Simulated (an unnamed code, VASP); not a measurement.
## One calculation of Ta2N, two programs

The input INCAR:

```
SYSTEM = Ta2N
PREC     = Accurate       ! precision mode
ENCUT    = 520            ! plane-wave cutoff, eV
EDIFF    = 1E-6           ! SCF threshold, eV
ISMEAR   = 0              ! smearing method
SIGMA    = 0.15           ! smearing width, eV
LREAL    = .FALSE.        ! projectors in reciprocal space
LASPH    = .TRUE.         ! aspherical terms in the spheres
NELM     = 60             ! most SCF steps
ALGO     = Normal         ! electronic algorithm
ISIF     = 2              ! what is computed and relaxed
LWAVE    = .FALSE.        ! write WAVECAR
LCHARG   = .FALSE.        ! write CHGCAR
NBANDS   = 50             ! bands
```

KPOINTS

```
regular mesh
0
G
  9 9 8
  0 0 0
```

The input POSCAR:

```
Ta2N
1.0
    5.1609728685      0.0000000000      0.0000000000
   -2.5804864342      4.4695336123      0.0000000000
    0.0000000000      0.0000000000      5.0128529472
Ta N
6 3
Direct
    0.6310702833      0.6310702833      0.7526041962
    0.0000000000      0.3689297167      0.7526041962
    0.3689297167      0.0000000000      0.7526041962
    0.3689297167      0.3689297167      0.2473958038
    0.0000000000      0.6310702833      0.2473958038
    0.6310702833      0.0000000000      0.2473958038
    0.6666666667      0.3333333333      0.5000000000
    0.3333333333      0.6666666667      0.5000000000
    0.0000000000      0.0000000000      0.0000000000
```

Input for the unnamed code:

```yaml
crystal:
  lattice:
    - [5.1609728685, 0.0, 0.0]
    - [-2.5804864342, 4.4695336123, 0.0]
    - [0.0, 0.0, 5.0128529472]
  atoms:
    - { symbol: Ta, position: [0.6310702833, 0.6310702833, 0.7526041962] }
    - { symbol: Ta, position: [0.0, 0.3689297167, 0.7526041962] }
    - { symbol: Ta, position: [0.3689297167, 0.0, 0.7526041962] }
    - { symbol: Ta, position: [0.3689297167, 0.3689297167, 0.2473958038] }
    - { symbol: Ta, position: [0.0, 0.6310702833, 0.2473958038] }
    - { symbol: Ta, position: [0.6310702833, 0.0, 0.2473958038] }
    - { symbol: "N", position: [0.6666666667, 0.3333333333, 0.5] }
    - { symbol: "N", position: [0.3333333333, 0.6666666667, 0.5] }
    - { symbol: "N", position: [0.0, 0.0, 0.0] }
basis:
  ecutwfc: 520.0
kpoints:
  mp_grid: { grid: [9, 9, 8] }
hamiltonian:
  xc: lda
  pseudopotentials: { kind: paw, paw: { folder: soft_1 } }
scf:
  occupations: { method: gaussian, width: 0.15 }
output:
  forces: true
  stress: true
  eigenvalues: true
```

Alike in both runs: task single point; functional LDA; k mesh 9 × 9 × 8; occupations gaussian, width 0.15 eV; no spin polarisation.

|  | VASP | unnamed code |
| --- | --- | --- |
| version | VASP 6.6.1 | unnamed code |
| potentials or method | VASP PAW LDA potentials, release 64 (Ta_pv, N), cutoff 520 eV | scalar-relativistic, plane waves, PAW |
| valence electrons in the cell | 81 | 93 |

```csv
,VASP,unnamed code,unnamed code less VASP
gap on the k mesh at the Fermi level (eV),none,none,-
pressure (GPa),11.0,9.4,-1.66
"traceless stress, the component that is largest in VASP (GPa)",-7.25,-7.25,-0.004
rms of the force components (eV/Å),2.405,2.384,-0.0207
```

LDA's correlation is that of Perdew and Zunger in VASP and of Perdew and Wang (1992) in the unnamed code. Atom by atom the forces differ by 0.024 eV/Å (rms over components). A gap of «none» marks a metal or a gap that the smearing closes. VASP's potentials hold 81 valence electrons a cell and the unnamed code's 93, so a difference there can come from the potentials and not from the codes.

Neither program's run includes spin-orbit coupling.

How long it took:

|  | unnamed code | VASP |
| --- | --- | --- |
| wall time | 9.7 s | not given |
| run on | 4 threads | 1 core |
| processor | AMD EPYC 7R43 (Zen 3) | Intel Xeon 6975P-C (Granite Rapids) |
| launch command | `dft run input.yaml --threads 4 --pin off --max-ram 8192MiB --backend cpu --events-out ev --progress --plain --runs-dir out` | `mpirun -np 1 vasp_std > vasp.out` |

Each time is that of a single run on a host shared with other jobs, which can slow it. A run may also have computed things that aren't shown. The unnamed code was a development build. These times show the scale of the cost.
